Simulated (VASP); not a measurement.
# InP (F-43m) in VASP: single point with PBEsol

Aim: the single point of InP with PBEsol.

Everything below comes from runs of VASP 6.6.1. Logs are shortened: lines on timing, memory, paths and dates and some standing lists are left out, and cuts for length are marked.

### 1 The cell of the first run

It takes space group F-43m (No. 216, cubic). The conventional cell has a = 5.878 Å, b = 5.878 Å, c = 5.878 Å, α = 90.00°, β = 90.00°, γ = 90.00°. In (site symmetry -43m) has 4 P at 2.55 Å within 3.4 Å. Within 3.4 Å of P (site symmetry -43m) lie 4 In at 2.55 Å.

### 2 Single point, PBEsol

INCAR reads:

```
PREC = Accurate
ENCUT = 500
EDIFF = 1E-6
ISMEAR = 0
SIGMA = 0.01
LREAL = F
LASPH = T
NELM = 120
ALGO = Normal
ISIF = 2
LWAVE = F
LCHARG = F
GGA = PS
NBANDS = 16
GGA_COMPAT = F
```

KPOINTS reads:

```
regular mesh
0
Gamma
  10 10 10
```

POSCAR reads:

```
InP
1.0
    0.0000000000      2.9391881204      2.9391881204
    2.9391881204      0.0000000000      2.9391881204
    2.9391881204      2.9391881204      0.0000000000
In P
1 1
Direct
    0.0000000000      0.0000000000      0.0000000000
    0.2500000000      0.2500000000      0.2500000000
```

Potentials or basis: VASP PAW PBE potentials, release 64 (In_d, P).

Launch:

```
$ cat potpaw_PBE.64/In_d/POTCAR potpaw_PBE.64/P/POTCAR > POTCAR
$ mpirun -np 1 vasp_std > vasp.out
```

OUTCAR:

```text
PREC = Accurate
   ENCUT = 500
   EDIFF = 1E-6
   ISMEAR = 0
   LREAL = F
   LASPH = T
   NELM = 120
   ISIF = 2
   GGA = PS

 ion  position               nearest neighbor table
   1  0.000  0.000  0.000-   2 2.55   2 2.55   2 2.55   2 2.55
   2  0.250  0.250  0.250-   1 2.55   1 2.55   1 2.55   1 2.55

  LATTYP: Found a face centered cubic cell.
 ALAT       =     5.8783762408

  Lattice vectors:

 A1 = (   0.0000000000,   2.9391881204,   2.9391881204)
 A2 = (   2.9391881204,   0.0000000000,   2.9391881204)
 A3 = (   2.9391881204,   2.9391881204,   0.0000000000)

Analysis of symmetry for initial positions (statically):
=====================================================================
 Subroutine PRICEL returns:
 Original cell was already a primitive cell.

 Routine SETGRP: Setting up the symmetry group for a
 face centered cubic supercell.

 Subroutine GETGRP returns: Found 24 space group operations
 (whereof 24 operations were pure point group operations)
 out of a pool of 48 trial point group operations.

The static configuration has the point symmetry T_d .

Analysis of symmetry for dynamics (positions and initial velocities):
=====================================================================
 Subroutine PRICEL returns:
 Original cell was already a primitive cell.

 Routine SETGRP: Setting up the symmetry group for a
 face centered cubic supercell.

 Subroutine GETGRP returns: Found 24 space group operations
 (whereof 24 operations were pure point group operations)
 out of a pool of 48 trial point group operations.

The dynamic configuration has the point symmetry T_d .

 Subroutine INISYM returns: Found 24 space group operations
 (whereof 24 operations are pure point group operations),
 and found     1 'primitive' translations

----------------------------------------------------------------------------------------

                                     Primitive cell

  volume of cell :      50.7823

  direct lattice vectors                    reciprocal lattice vectors
     0.000000000  2.939188120  2.939188120    -0.170115004  0.170115004  0.170115004
     2.939188120  0.000000000  2.939188120     0.170115004 -0.170115004  0.170115004
     2.939188120  2.939188120  0.000000000     0.170115004  0.170115004 -0.170115004

  length of vectors
     4.156639702  4.156639702  4.156639702     0.294647831  0.294647831  0.294647831

  position of ions in fractional coordinates (direct lattice)
     0.000000000  0.000000000  0.000000000
     0.250000000  0.250000000  0.250000000

  ion indices of the primitive-cell ions
   primitive index   ion index
                 1           1
                 2           2

----------------------------------------------------------------------------------------

 KPOINTS: regular mesh

Automatic generation of k-mesh.
 Grid dimensions read from file:
 generate k-points for:   10   10   10

 Generating k-lattice:

  Cartesian coordinates                     Fractional coordinates (reciprocal lattice)
    -0.017011500  0.017011500  0.017011500     0.100000000  0.000000000  0.000000000
     0.017011500 -0.017011500  0.017011500     0.000000000  0.100000000  0.000000000
     0.017011500  0.017011500 -0.017011500     0.000000000  0.000000000  0.100000000

  Length of vectors
     0.029464783  0.029464783  0.029464783

  Shift w.r.t. Gamma in fractional coordinates (k-lattice)
     0.000000000  0.000000000  0.000000000

 Subroutine IBZKPT returns following result:
 ===========================================

 Found     47 irreducible k-points:

 Following reciprocal coordinates:
            Coordinates               Weight
  0.000000  0.000000  0.000000      1.000000
  0.100000  0.000000  0.000000      8.000000
  0.200000  0.000000  0.000000      8.000000
  0.300000  0.000000  0.000000      8.000000
  0.400000  0.000000  0.000000      8.000000
  0.500000  0.000000  0.000000      4.000000
[... 16 lines left out ...]
  0.300000  0.300000  0.000000      6.000000
  0.400000  0.300000  0.000000     24.000000
 [... further k-points ...]
   k-points           NKPTS =     47   k-points in BZ     NKDIM =     47   number of bands    NBANDS=     16
   number of dos      NEDOS =    301   number of ions     NIONS =      2
   total plane-waves  NPLWV =  27000
   dimension x,y,z NGX =    30 NGY =   30 NGZ =   30
   dimension x,y,z NGXF=    60 NGYF=   60 NGZF=   60
   ions per type =               1   1
   NGX,Y,Z   is equivalent  to a cutoff of  12.00, 12.00, 12.00 a.u.
   NGXF,Y,Z  is equivalent  to a cutoff of  24.00, 24.00, 24.00 a.u.
 SYSTEM =  unknown system
   PREC   = accura    normal or accurate (medium, high low for compatibility)
   ISTART =      0    job   : 0-new  1-cont  2-samecut
   ICHARG =      2    charge: 1-file 2-atom 10-const
   ISPIN  =      1    spin polarized calculation?
   LNONCOLLINEAR =      F non collinear calculations
   LSORBIT =      F    spin-orbit coupling
   LASPH  =      T    aspherical Exc in radial PAW
   ENCUT  =  500.0 eV  36.75 Ry    6.06 a.u.   7.58  7.58  7.58*2*pi/ulx,y,z
   NELM   =    120;   NELMIN=  2; NELMDL= -5     # of ELM steps
   EDIFF  = 0.1E-05   stopping-criterion for ELM
   LREAL  =      F    real-space projection
   EDIFFG = 0.1E-04   stopping-criterion for IOM
   NSW    =      0    number of steps for IOM
   IBRION =     -1    ionic relax: 0-MD 1-quasi-New 2-CG
   NFREE  =      0    steps in history (QN), initial steepest desc. (CG)
   ISIF   =      2    stress and relaxation
   ISYM   =      2    0-nonsym 1-usesym 2-fastsym
   POTIM  = 0.5000    time-step for ionic-motion
   TEBEG  =    0.0;   TEEND  =   0.0 temperature during run
   PSTRESS=    0.0 pullay stress
   NELECT =      18.0000    total number of electrons
   NUPDOWN=      -1.0000    fix difference up-down
   EMIN   =  10.00;   EMAX   =-10.00  energy-range for DOS
   EFERMI =   0.00;   METHOD = LEGACY
   ISMEAR =     0;   SIGMA  =   0.01  broadening in eV -4-tet -1-fermi 0-gaus
   EFERMI_NEDOS =   21; number of points for ismear=-14 and -15
   IALGO  =     38    algorithm
   IMIX   =      4    mixing-type and parameters
     AMIX     =   0.40;   BMIX     =  1.00
     AMIX_MAG =   1.60;   BMIX_MAG =  1.00
  volume/ion in A,a.u.               =      25.39       171.35
  Fermi-wavevector in a.u.,A,eV,Ry     =   1.158586  2.189410 18.263394  1.342322
  Thomas-Fermi vector in A             =   2.295187
   LORBIT       =      0    0 simple, 1 ext, 2 COOP (PROOUT), +10 PAW based schemes
   GGA     = PS    functional components
   LHFCALC =     F    Hartree Fock is set to
   AEXX    =    0.0000 exact exchange contribution
   IVDW    =     0    specifies the selected vdW correction
   LEPSILON=     F    determine dielectric tensor
   LRPA    =     F    only Hartree local field effects (RPA)
 non-spin polarized calculation
 Gauss-broadening in eV      SIGMA  =   0.01
  energy-cutoff  :      500.00
  volume of cell :       50.78
 maximum number of plane-waves:      1308
   NGX = 15   NGY = 15   NGZ = 15

 number of electron      18.0000005 magnetization

 Free energy of the ion-electron system (eV)
  ---------------------------------------------------
  ext. energy  EPLUGINS =         0.00000000
  ---------------------------------------------------
  free energy    TOTEN  =        -9.15667638 eV

  energy without entropy =       -9.15667638  energy(sigma->0) =       -9.15667638

 E-fermi :   5.0991     XC(G=0):  -9.4405

 val. band max:        4.9937411357   @ k =   0.0000   0.0000   0.0000
 cond. band min:       5.5613437401   @ k =   0.0000   0.0000   0.0000
 fundamental gap:      0.5676026044
 Fermi energy:         5.0990886537

 k-point     1 :       0.0000    0.0000    0.0000
  band No.  band energies     occupation
      1      -9.1362      2.00000
      2      -9.1362      2.00000
      3      -9.1362      2.00000
      4      -8.9860      2.00000
      5      -8.9860      2.00000
      6      -6.4932      2.00000
[... 8 lines left out ...]
     15      14.4099      0.00000
     16      14.4099      0.00000

 k-point     2 :       0.1000    0.0000    0.0000
  band No.  band energies     occupation
      1      -9.1486      2.00000
      2      -9.1314      2.00000
      3      -9.1314      2.00000
      4      -8.9860      2.00000
      5      -8.9860      2.00000
      6      -6.3789      2.00000
[... 8 lines left out ...]
     15      13.8953      0.00000
     16      13.8953      0.00000

 k-point     3 :       0.2000    0.0000    0.0000
  band No.  band energies     occupation
      1      -9.1795      2.00000
      2      -9.1197      2.00000
      3      -9.1197      2.00000
      4      -8.9850      2.00000
      5      -8.9850      2.00000
      6      -6.0501      2.00000
[... 8 lines left out ...]
     15      13.4662      0.00000
     16      14.1543      0.00000

 k-point     4 :       0.3000    0.0000    0.0000
  band No.  band energies     occupation
      1      -9.2157      2.00000
      2      -9.1076      2.00000
      3      -9.1076      2.00000
      4      -8.9811      2.00000
      5      -8.9811      2.00000
      6      -5.5575      2.00000
[... 8 lines left out ...]
     15      13.7550      0.00000
     16      13.7550      0.00000

 k-point     5 :       0.4000    0.0000    0.0000
  band No.  band energies     occupation
      1      -9.2436      2.00000
      2      -9.1002      2.00000
      3      -9.1001      2.00000
      4      -8.9755      2.00000
      5      -8.9755      2.00000
      6      -5.0314      2.00000
[... 8 lines left out ...]
     15      14.7236      0.00000
     16      14.7236      0.00000

 k-point     6 :       0.5000    0.0000    0.0000
  band No.  band energies     occupation
      1      -9.2540      2.00000
      2      -9.0979      2.00000
      3      -9.0979      2.00000
      4      -8.9727      2.00000
      5      -8.9727      2.00000
      6      -4.7724      2.00000
[... 8 lines left out ...]
     15      15.5827      0.00000
     16      15.5827      0.00000

 k-point     7 :       0.1000    0.1000    0.0000
  band No.  band energies     occupation
      1      -9.1578      2.00000
      2      -9.1268      2.00000
      3      -9.1268      2.00000
      4      -8.9898      2.00000
      5      -8.9827      2.00000
      6      -6.3410      2.00000
[... 8 lines left out ...]
     15      14.1313      0.00000
     16      14.5018      0.00000

 k-point     8 :       0.2000    0.1000    0.0000
  band No.  band energies     occupation
      1      -9.1833      2.00000
      2      -9.1170      2.00000
      3      -9.1149      2.00000
      4      -8.9930      2.00000
      5      -8.9794      2.00000
      6      -6.0840      2.00000
[... 8 lines left out ...]
     15      14.2781      0.00000
     16      14.9118      0.00000

 k-point     9 :       0.3000    0.1000    0.0000
  band No.  band energies     occupation
      1      -9.2147      2.00000
      2      -9.1068      2.00000
      3      -9.1019      2.00000
      4      -8.9926      2.00000
      5      -8.9754      2.00000
      6      -5.6434      2.00000
[... 8 lines left out ...]
     15      14.3695      0.00000
     16      14.6305      0.00000
[... 172 lines left out ...]
 k-point    19 :       0.5000    0.2000    0.0000
  band No.  band energies     occupation
      1      -9.2668      2.00000
      2      -9.0850      2.00000
      3      -9.0733      2.00000
      4      -8.9964      2.00000
      5      -8.9679      2.00000
      6      -4.6045      2.00000
[... 8 lines left out ...]
     15      15.6669      0.00000
     16      16.2293      0.00000

 k-point    20 :      -0.4000    0.2000    0.0000
  band No.  band energies     occupation
      1      -9.2637      2.00000
      2      -9.0880      2.00000
      3      -9.0760      2.00000
      4      -8.9870      2.00000
      5      -8.9759      2.00000
      6      -4.5297      2.00000
[... 8 lines left out ...]
     15      14.4007      0.00000
     16      15.9956      0.00000

 k-point    21 :      -0.3000    0.2000    0.0000
  band No.  band energies     occupation
      1      -9.2489      2.00000
      2      -9.0920      2.00000
      3      -9.0850      2.00000
      4      -8.9857      2.00000
      5      -8.9803      2.00000
      6      -4.8916      2.00000
[... 8 lines left out ...]
     15      15.1268      0.00000
     16      16.3186      0.00000

 k-point    22 :      -0.2000    0.2000    0.0000
  band No.  band energies     occupation
      1      -9.2259      2.00000
      2      -9.0995      2.00000
      3      -9.0981      2.00000
      4      -8.9908      2.00000
      5      -8.9779      2.00000
      6      -5.3909      2.00000
[... 8 lines left out ...]
     15      15.1449      0.00000
     16      16.1538      0.00000

 k-point    23 :       0.3000    0.3000    0.0000
  band No.  band energies     occupation
      1      -9.2641      2.00000
      2      -9.0699      2.00000
      3      -9.0699      2.00000
      4      -9.0175      2.00000
      5      -8.9633      2.00000
      6      -5.2460      2.00000
[... 8 lines left out ...]
     15      15.1611      0.00000
     16      17.6989      0.00000

 k-point    24 :       0.4000    0.3000    0.0000
  band No.  band energies     occupation
      1      -9.2834      2.00000
      2      -9.0609      2.00000
      3      -9.0575      2.00000
      4      -9.0210      2.00000
      5      -8.9597      2.00000
      6      -4.8274      2.00000
[... 8 lines left out ...]
     15      15.5819      0.00000
     16      17.5798      0.00000

 [... further k-points ...]

------------------------ aborting loop because EDIFF is reached ----------------------------------------

  FORCE on cell =-STRESS in cart. coord.  units (eV):
  Direction    XX          YY          ZZ          XY          YZ          ZX
  --------------------------------------------------------------------------------------
  -------------------------------------------------------------------------------------
  Total       -0.0044894     -0.0044894     -0.0044894      0.0000000      0.0000000     -0.0000000
  in kB       -0.1416397     -0.1416397     -0.1416397      0.0000000      0.0000000     -0.0000000
  external PRESSURE =      -0.1416397 kB  Pullay stress =       0.0000000 kB

 VOLUME and BASIS-vectors are now :
 -----------------------------------------------------------------------------
  energy-cutoff  :      500.00
  volume of cell :       50.78
      direct lattice vectors                 reciprocal lattice vectors
     0.000000000  2.939188120  2.939188120    -0.170115004  0.170115004  0.170115004
     2.939188120  0.000000000  2.939188120     0.170115004 -0.170115004  0.170115004
     2.939188120  2.939188120  0.000000000     0.170115004  0.170115004 -0.170115004

 POSITION                                       TOTAL-FORCE (eV/Angst)
 -----------------------------------------------------------------------------------
      0.00000      0.00000      0.00000         0.000000      0.000000      0.000000
      1.46959      1.46959      1.46959        -0.000000     -0.000000     -0.000000
 -----------------------------------------------------------------------------------
    total drift:                                0.000000      0.000000     -0.000000

  FREE ENERGIE OF THE ION-ELECTRON SYSTEM (eV)
  ---------------------------------------------------
  free  energy   TOTEN  =        -9.1566763829 eV

  energy  without entropy=       -9.1566763829  energy(sigma->0) =       -9.15667638
```

Run time: 26 s. Hardware: 1 thread of AMD EPYC 7R43 (Zen 3), shared host; peak memory 0.15 GiB.

What came out:

- Free energy: -9.1567 eV
- Pressure: 0.0 GPa
- Band gap on the k mesh: 0.57 eV

Levels at points of the mesh, in eV from the valence-band top:
```csv
k point,band 5,band 6,band 7,band 8,band 9,band 10,band 11,band 12,band 13,band 14
"(0.00, 0.00, 0.00)",-13.98,-11.49,0.00,0.00,0.00,0.57,4.02,4.02,4.02,8.31
"(0.50, 0.00, 0.00)",-13.97,-9.77,-5.75,-0.97,-0.97,1.38,4.74,4.74,6.93,9.27
"(0.50, 0.50, 0.00)",-13.95,-9.11,-5.78,-2.32,-2.32,1.65,2.17,9.04,9.47,9.47
```

Caveat: semilocal functionals underestimate gaps, and a narrow one can read as zero; the PAW data sets were made with another functional, which shifts forces and pressure a little; spin-orbit coupling is left out, which moves the levels of the heavy elements.
